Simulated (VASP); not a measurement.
# Cd15S16 (a cell with a defect) in VASP: notebook

The runs below take Cd15S16 (a cell with a defect) through single point, with PBE.

Everything below comes from runs of VASP 6.6.1. Logs are shortened: lines on timing, memory, paths and dates and some standing lists are left out, and cuts for length are marked.

## Step 1: The cell of the first run

The cell holds a defect, 31 atoms: a = 8.328 Å, b = 8.328 Å, c = 13.535 Å, α = 90.00°, β = 90.00°, γ = 120.00°.

## Step 2: Single point, PBE

Contents of INCAR:

```
PREC     = Accurate       # precision mode
ENCUT    = 400            # plane-wave cutoff, eV
EDIFF    = 1E-6           # SCF threshold, eV
ISMEAR   = -1             # smearing method
SIGMA    = 0.01           # smearing width, eV
LREAL    = Auto         
LASPH    = True           # aspherical terms in the spheres
NELM     = 120            # most SCF steps
ALGO     = Normal         # electronic algorithm
ISIF     = 2              # what is computed and relaxed
LWAVE    = False          # write WAVECAR
LCHARG   = True           # write CHGCAR
GGA      = PE             # functional
LELF     = True           # ELF
LVHAR    = True         
NELECT   = 278.0        
NBANDS   = 159            # bands
GGA_COMPAT= False
```

Contents of KPOINTS:

```
Automatic mesh
0
Gamma
  1 1 1
```

Contents of POSCAR:

```
Cd15S16
1.0
    8.3277842500     -0.0000000600      0.0000000000
   -4.1638920700      7.2120727400      0.0000000000
    0.0000000000      0.0000000000     13.5350132800
Cd S
15 16
Direct
    0.3313172321      0.1657846590      0.2647032497
    0.1655554995      0.3314539517      0.0021046156
    0.3518121244      0.1760346944      0.7448630298
    0.1594339999      0.3190483641      0.4970764240
    0.3330579290      0.6667522907      0.2555934692
    0.1654465107      0.8343767772      0.0020613205
    0.3330871595      0.6667154081      0.7470155212
    0.1591715384      0.8405439363      0.4970960028
    0.8340514111      0.1658693822      0.2646632793
    0.6665049855      0.3334360491      0.0069349027
    0.8238830439      0.1760790684      0.7448789145
    0.8339478724      0.6686306730      0.2646558911
    0.6683364361      0.8344185170      0.0020523068
    0.8237424956      0.6480748625      0.7448742599
    0.6808163209      0.8407289082      0.4970790838
    0.3457207367      0.1729160348      0.4454377602
    0.1658181861      0.3320098252      0.1869980433
    0.3351144974      0.1677068526      0.9340400884
    0.1659360661      0.3321929903      0.6871953361
    0.3331009412      0.6667535386      0.4386153805
    0.1656663062      0.8340853215      0.1869682687
    0.3330670083      0.6667130509      0.9355434485
    0.1658121793      0.8339702367      0.6872152844
    0.8270506365      0.1731294310      0.4454024444
    0.6664650798      0.3334551836      0.1910170272
    0.8322361176      0.1677706387      0.9340546432
    0.6665090821      0.3333986118      0.6649393550
    0.8267935233      0.6543270180      0.4453899583
    0.6677604047      0.8341728179      0.1869556348
    0.8321024359      0.6648314878      0.9340486587
    0.6676413943      0.8340301404      0.6872014683
```

Potentials or basis: VASP PAW PBE potentials, release 64 (Cd, S).

The run is started by

```sh
$ cat potpaw_PBE.64/Cd/POTCAR potpaw_PBE.64/S/POTCAR > POTCAR
$ mpirun -np 1 vasp_gam > vasp.out
```

OUTCAR:

```text
PREC = Accurate
   ENCUT = 400
   EDIFF = 1E-6
   ISMEAR = -1
   LREAL = Auto
   LASPH = True
   NELM = 120
   ISIF = 2
   GGA = PE
   NELECT = 278.0

 ion  position               nearest neighbor table
   1  0.331  0.166  0.265-  16 2.45  21 2.61  17 2.61  25 2.61
   2  0.166  0.331  0.002-  17 2.50  18 2.57  26 2.57  22 2.58
   3  0.352  0.176  0.745-  27 2.51  18 2.56  19 2.59  23 2.59
   4  0.159  0.319  0.497-  24 2.50  16 2.50  19 2.58  20 2.63
   5  0.333  0.667  0.256-  20 2.48  29 2.59  17 2.59  21 2.59
   6  0.165  0.834  0.002-  21 2.50  18 2.57  30 2.57  22 2.58
   7  0.333  0.667  0.747-  23 2.54  19 2.54  31 2.55  22 2.55
   8  0.159  0.841  0.497-  16 2.50  28 2.50  23 2.58  20 2.63
   9  0.834  0.166  0.265-  24 2.45  29 2.61  17 2.61  25 2.61
  10  0.667  0.333  0.007-  25 2.49  26 2.59  30 2.59  18 2.59
  11  0.824  0.176  0.745-  27 2.51  26 2.56  31 2.59  19 2.59
  12  0.834  0.669  0.265-  28 2.45  21 2.61  29 2.61  25 2.61
  13  0.668  0.834  0.002-  29 2.50  26 2.57  30 2.57  22 2.58
  14  0.824  0.648  0.745-  27 2.51  30 2.56  31 2.59  23 2.59
  15  0.681  0.841  0.497-  24 2.50  28 2.50  31 2.58  20 2.63
  16  0.346  0.173  0.445-   1 2.45   8 2.50   4 2.50
  17  0.166  0.332  0.187-   2 2.50   5 2.59   1 2.61   9 2.61
  18  0.335  0.168  0.934-   3 2.56   6 2.57   2 2.57  10 2.59
  19  0.166  0.332  0.687-   7 2.54   4 2.58   3 2.59  11 2.59
  20  0.333  0.667  0.439-   5 2.48   4 2.63  15 2.63   8 2.63
  21  0.166  0.834  0.187-   6 2.50   5 2.59  12 2.61   1 2.61
  22  0.333  0.667  0.936-   7 2.55  13 2.58   6 2.58   2 2.58
  23  0.166  0.834  0.687-   7 2.54   8 2.58   3 2.59  14 2.59
  24  0.827  0.173  0.445-   9 2.45  15 2.50   4 2.50
  25  0.666  0.333  0.191-  10 2.49  12 2.61   9 2.61   1 2.61
  26  0.832  0.168  0.934-  11 2.56  13 2.57   2 2.57  10 2.59
  27  0.667  0.333  0.665-  14 2.51   3 2.51  11 2.51
  28  0.827  0.654  0.445-  12 2.45   8 2.50  15 2.50
  29  0.668  0.834  0.187-  13 2.50   5 2.59   9 2.61  12 2.61
  30  0.832  0.665  0.934-  14 2.56   6 2.57  13 2.57  10 2.59
  31  0.668  0.834  0.687-   7 2.55  15 2.58  11 2.59  14 2.59

  LATTYP: Found a hexagonal cell.
 ALAT       =     8.3277842500
 C/A-ratio  =     1.6252838539

  Lattice vectors:

 A1 = (   8.3277842500,  -0.0000000600,   0.0000000000)
 A2 = (  -4.1638920700,   7.2120727400,   0.0000000000)
 A3 = (   0.0000000000,   0.0000000000,  13.5350132800)

Analysis of symmetry for initial positions (statically):
=====================================================================
 Subroutine PRICEL returns:
 Original cell was already a primitive cell.

 Routine SETGRP: Setting up the symmetry group for a
 hexagonal supercell.

 Subroutine GETGRP returns: Found  1 space group operations
 (whereof  1 operations were pure point group operations)
 out of a pool of 24 trial point group operations.

The static configuration has the point symmetry C_1 .

Analysis of symmetry for dynamics (positions and initial velocities):
=====================================================================
 Subroutine PRICEL returns:
 Original cell was already a primitive cell.

 Routine SETGRP: Setting up the symmetry group for a
 hexagonal supercell.

 Subroutine GETGRP returns: Found  1 space group operations
 (whereof  1 operations were pure point group operations)
 out of a pool of 24 trial point group operations.

The dynamic configuration has the point symmetry C_1 .

 Subroutine INISYM returns: Found  1 space group operations
 (whereof  1 operations are pure point group operations),
 and found     1 'primitive' translations

----------------------------------------------------------------------------------------

                                     Primitive cell

  volume of cell :     812.9208

  direct lattice vectors                    reciprocal lattice vectors
     8.327784250 -0.000000060  0.000000000     0.120079961  0.069328196  0.000000000
    -4.163892070  7.212072740  0.000000000     0.000000001  0.138656395  0.000000000
     0.000000000  0.000000000 13.535013280     0.000000000  0.000000000  0.073882454

  length of vectors
     8.327784250  8.327784242 13.535013280     0.138656395  0.138656395  0.073882454

  position of ions in fractional coordinates (direct lattice)
     0.331317232  0.165784659  0.264703250
     0.165555500  0.331453952  0.002104616
     0.351812124  0.176034694  0.744863030
     0.159434000  0.319048364  0.497076424
     0.333057929  0.666752291  0.255593469
     0.165446511  0.834376777  0.002061320
[... 23 lines left out ...]
     0.832102436  0.664831488  0.934048659
     0.667641394  0.834030140  0.687201468

  ion indices of the primitive-cell ions
   primitive index   ion index
                 1           1
                 2           2
                 3           3
                 4           4
                 5           5
                 6           6
[... 23 lines left out ...]
                30          30
                31          31

----------------------------------------------------------------------------------------

 KPOINTS: Automatic mesh

Automatic generation of k-mesh.
 Grid dimensions read from file:
 generate k-points for:    1    1    1

 Generating k-lattice:

  Cartesian coordinates                     Fractional coordinates (reciprocal lattice)
     0.120079961  0.069328196  0.000000000     1.000000000  0.000000000  0.000000000
     0.000000001  0.138656395  0.000000000     0.000000000  1.000000000  0.000000000
     0.000000000  0.000000000  0.073882454     0.000000000  0.000000000  1.000000000

  Length of vectors
     0.138656395  0.138656395  0.073882454

  Shift w.r.t. Gamma in fractional coordinates (k-lattice)
     0.000000000  0.000000000  0.000000000

 Subroutine IBZKPT returns following result:
 ===========================================

 Found      1 irreducible k-points:

 Following reciprocal coordinates:
            Coordinates               Weight
  0.000000  0.000000  0.000000      1.000000
   k-points           NKPTS =      1   k-points in BZ     NKDIM =      1   number of bands    NBANDS=    159
   number of dos      NEDOS =    301   number of ions     NIONS =     31
   total plane-waves  NPLWV = 262440
   dimension x,y,z NGX =    54 NGY =   54 NGZ =   90
   dimension x,y,z NGXF=   108 NGYF=  108 NGZF=  180
   ions per type =              15  16
   NGX,Y,Z   is equivalent  to a cutoff of  10.78, 10.78, 11.05 a.u.
   NGXF,Y,Z  is equivalent  to a cutoff of  21.56, 21.56, 22.11 a.u.
 SYSTEM =  unknown system
   PREC   = accura    normal or accurate (medium, high low for compatibility)
   ISTART =      0    job   : 0-new  1-cont  2-samecut
   ICHARG =      2    charge: 1-file 2-atom 10-const
   ISPIN  =      1    spin polarized calculation?
   LNONCOLLINEAR =      F non collinear calculations
   LSORBIT =      F    spin-orbit coupling
   LASPH  =      T    aspherical Exc in radial PAW
   ENCUT  =  400.0 eV  29.40 Ry    5.42 a.u.  13.58 13.58 22.07*2*pi/ulx,y,z
   NELM   =    120;   NELMIN=  2; NELMDL= -5     # of ELM steps
   EDIFF  = 0.1E-05   stopping-criterion for ELM
   LREAL  =      T    real-space projection
   EDIFFG = 0.1E-04   stopping-criterion for IOM
   NSW    =      0    number of steps for IOM
   IBRION =     -1    ionic relax: 0-MD 1-quasi-New 2-CG
   NFREE  =      0    steps in history (QN), initial steepest desc. (CG)
   ISIF   =      2    stress and relaxation
   ISYM   =      2    0-nonsym 1-usesym 2-fastsym
   POTIM  = 0.5000    time-step for ionic-motion
   TEBEG  =    0.0;   TEEND  =   0.0 temperature during run
   PSTRESS=    0.0 pullay stress
   NELECT =     278.0000    total number of electrons
   NUPDOWN=      -1.0000    fix difference up-down
   EMIN   =  10.00;   EMAX   =-10.00  energy-range for DOS
   EFERMI =   0.00;   METHOD = LEGACY
   ISMEAR =    -1;   SIGMA  =   0.01  broadening in eV -4-tet -1-fermi 0-gaus
   EFERMI_NEDOS =   21; number of points for ismear=-14 and -15
   IALGO  =     38    algorithm
   IMIX   =      4    mixing-type and parameters
     AMIX     =   0.40;   BMIX     =  1.00
     AMIX_MAG =   1.60;   BMIX_MAG =  1.00
  volume/ion in A,a.u.               =      26.22       176.96
  Fermi-wavevector in a.u.,A,eV,Ry     =   1.144828  2.163412 17.832228  1.310632
  Thomas-Fermi vector in A             =   2.281519
   LORBIT       =      0    0 simple, 1 ext, 2 COOP (PROOUT), +10 PAW based schemes
   GGA     = PE    functional components
   LHFCALC =     F    Hartree Fock is set to
   AEXX    =    0.0000 exact exchange contribution
   IVDW    =     0    specifies the selected vdW correction
   LEPSILON=     F    determine dielectric tensor
   LRPA    =     F    only Hartree local field effects (RPA)
 non-spin polarized calculation
  energy-cutoff  :      400.00
  volume of cell :      812.92
 maximum number of plane-waves:      7370
 NGX is ok and might be reduce to    54
   NGX = 27   NGY = 27   NGZ = 45

 number of electron     277.9999986 magnetization

 Free energy of the ion-electron system (eV)
  ---------------------------------------------------
  ext. energy  EPLUGINS =         0.00000000
  ---------------------------------------------------
  free energy    TOTEN  =       -84.84954181 eV

  energy without entropy =      -84.84954181  energy(sigma->0) =      -84.84954181

 E-fermi :   1.7267     XC(G=0):  -8.8733

 val. band max:        1.4383935074   @ k =   0.0000   0.0000   0.0000
 cond. band min:       2.2259293928   @ k =   0.0000   0.0000   0.0000
 fundamental gap:      0.7875358854
 Fermi energy:         1.7266674435

 k-point     1 :       0.0000    0.0000    0.0000
  band No.  band energies     occupation
      1     -11.2016      2.00000
      2     -10.9548      2.00000
      3     -10.8770      2.00000
      4     -10.8591      2.00000
      5     -10.8590      2.00000
      6     -10.7746      2.00000
[... 143 lines left out ...]
    150       4.7146      0.00000
    151       4.7148      0.00000
 [bands above 151 left out]

------------------------ aborting loop because EDIFF is reached ----------------------------------------

  FORCE on cell =-STRESS in cart. coord.  units (eV):
  Direction    XX          YY          ZZ          XY          YZ          ZX
  --------------------------------------------------------------------------------------
  -------------------------------------------------------------------------------------
  Total       27.6020994     27.6026899     15.5403926      0.0002577      0.0001769     -0.0016268
  in kB       54.4006953     54.4018591     30.6284008      0.0005079      0.0003486     -0.0032062
  external PRESSURE =      46.4769851 kB  Pullay stress =       0.0000000 kB

 VOLUME and BASIS-vectors are now :
 -----------------------------------------------------------------------------
  energy-cutoff  :      400.00
  volume of cell :      812.92
      direct lattice vectors                 reciprocal lattice vectors
     8.327784250 -0.000000060  0.000000000     0.120079961  0.069328196  0.000000000
    -4.163892070  7.212072740  0.000000000     0.000000001  0.138656395  0.000000000
     0.000000000  0.000000000 13.535013280     0.000000000  0.000000000  0.073882454

 POSITION                                       TOTAL-FORCE (eV/Angst)
 -----------------------------------------------------------------------------------
      2.06883      1.19565      3.58276        -0.003769     -0.001822     -0.015282
     -0.00143      2.39047      0.02849         0.000066      0.000162     -0.003103
      2.19683      1.26957     10.08173         0.000594      0.000121      0.002011
     -0.00075      2.30100      6.72794        -0.000377      0.000605     -0.004975
     -0.00265      4.80867      3.45946        -0.002010      0.000524     -0.010627
     -2.09645      6.01759      0.02790        -0.000587      0.000391     -0.002334
[... 23 lines left out ...]
      4.16128      4.79481     12.64236         0.000104      0.000776     -0.003641
      2.08716      6.01509      9.30128         0.006380      0.003705      0.002417
 -----------------------------------------------------------------------------------
    total drift:                                0.000967     -0.000204     -0.007300

  FREE ENERGIE OF THE ION-ELECTRON SYSTEM (eV)
  ---------------------------------------------------
  free  energy   TOTEN  =       -84.8495418139 eV

  energy  without entropy=      -84.8495418139  energy(sigma->0) =      -84.84954181
```

It took 4.5 min on 1 thread of Intel Xeon 8481C, shared host; peak memory 0.54 GiB.

Results:

- Free energy: -84.8495 eV
- Largest force: 0.065 eV/Å

Forces on the atoms (eV/Å):
```
Cd  -0.004 -0.002 -0.015
Cd   0.000  0.000 -0.003
Cd   0.001  0.000  0.002
Cd   0.000  0.001 -0.005
Cd  -0.002  0.001 -0.011
Cd  -0.001  0.000 -0.002
Cd   0.002  0.000  0.002
Cd   0.002 -0.001 -0.005
Cd   0.003 -0.001 -0.015
Cd  -0.001  0.001 -0.005
Cd  -0.001  0.001  0.001
Cd   0.000  0.004 -0.015
Cd   0.001  0.000 -0.002
Cd   0.000 -0.001  0.002
Cd   0.000 -0.001 -0.005
S    0.048  0.029  0.033
S    0.000 -0.003  0.003
S    0.000 -0.001 -0.004
S   -0.001 -0.008  0.002
S    0.000  0.000  0.025
S   -0.002  0.002  0.003
S    0.000  0.000 -0.001
S   -0.007  0.004  0.002
S   -0.049  0.028  0.033
S    0.000  0.000  0.003
S    0.001 -0.001 -0.004
S    0.000  0.000 -0.054
S    0.000 -0.056  0.033
S    0.003  0.001  0.003
S    0.000  0.001 -0.004
S    0.006  0.004  0.002
```

Caveat: the k points lie up to 0.87 Å⁻¹ apart, too coarse for converged energies, forces and pressures; the cell carries a net charge on a neutralising background, which shifts energy and pressure; the cell is charged against a uniform background, so pressure and absolute levels hang on convention.

(Part 1 of 2 ends here.)
